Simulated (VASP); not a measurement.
Wanted: the native input for a VASP 6.6.1 run.

```yaml
Task: single point
Functional: PBE
Potentials_or_basis: VASP PAW PBE potentials, release 64 (Al, Ti_sv, F, H)
Cutoff: 520 eV
k_mesh: 6 × 6 × 1
Occupations: gaussian, width 0.1 eV
Spin: no spin polarisation
Dipole_correction: yes
Further_INCAR_settings: ALGO = Normal; EDIFF = 1e-06; NBANDS = 36
```

The structure of Ti2Al6HF lies in POSCAR:

```
Ti2Al6HF
1.0
    5.0969736979      0.0000000000      0.0000000000
    2.1961599276      4.5995676372      0.0000000000
    0.0000000000      0.0000000000     22.1361794262
Al Ti F H
6 2 1 1
Direct
    0.5000000000      0.0000000000      0.1806996557
    0.0000000000      0.5000000000      0.1806996557
    0.0000000000      0.0000000000      0.2421138078
    0.0000000000      0.5000000000      0.3076271417
    0.5000000000      0.0000000000      0.3076271417
    0.5000000000      0.5000000000      0.3675512052
    0.5000000000      0.5000000000      0.2421138078
    0.0000000000      0.0000000000      0.3646643711
   -0.1335105967      0.0000000000      0.4326030812
    0.1335105967      0.0000000000      0.4326030812
```

One way to write it, as run:

INCAR

```
SYSTEM = Ti2Al6HF
PREC = Accurate
ENCUT = 520
EDIFF = 1E-6
ISMEAR = 0
SIGMA = 0.1
LREAL = .FALSE.
LASPH = .TRUE.
NELM = 80
ALGO = Normal
ISIF = 2
LWAVE = .FALSE.
LCHARG = .FALSE.
LDIPOL = .TRUE.
IDIPOL = 3
DIPOL = 0.5 0.5 0.306
GGA = PE
NBANDS = 36
```

KPOINTS

```
regular mesh
0
G
  6 6 1
  0 0 0
```

Potentials or basis: VASP PAW PBE potentials, release 64 (Al, Ti_sv, F, H).

The run is started by

```bash
$ cat potpaw_PBE.64/Al/POTCAR potpaw_PBE.64/Ti_sv/POTCAR potpaw_PBE.64/F/POTCAR potpaw_PBE.64/H/POTCAR > POTCAR
$ mpirun -np 1 vasp_std > vasp.out
```

Results of the run:

- Largest force: 8.179 eV/Å
- Band gap on the k mesh: zero (bands 25 and 26 overlap by 0.41 eV)

Run time: 8.1 min on 1 thread of AMD EPYC 9R45 96-Core Processor (Zen 5), with other jobs on the host, peak memory 0.76 GiB.
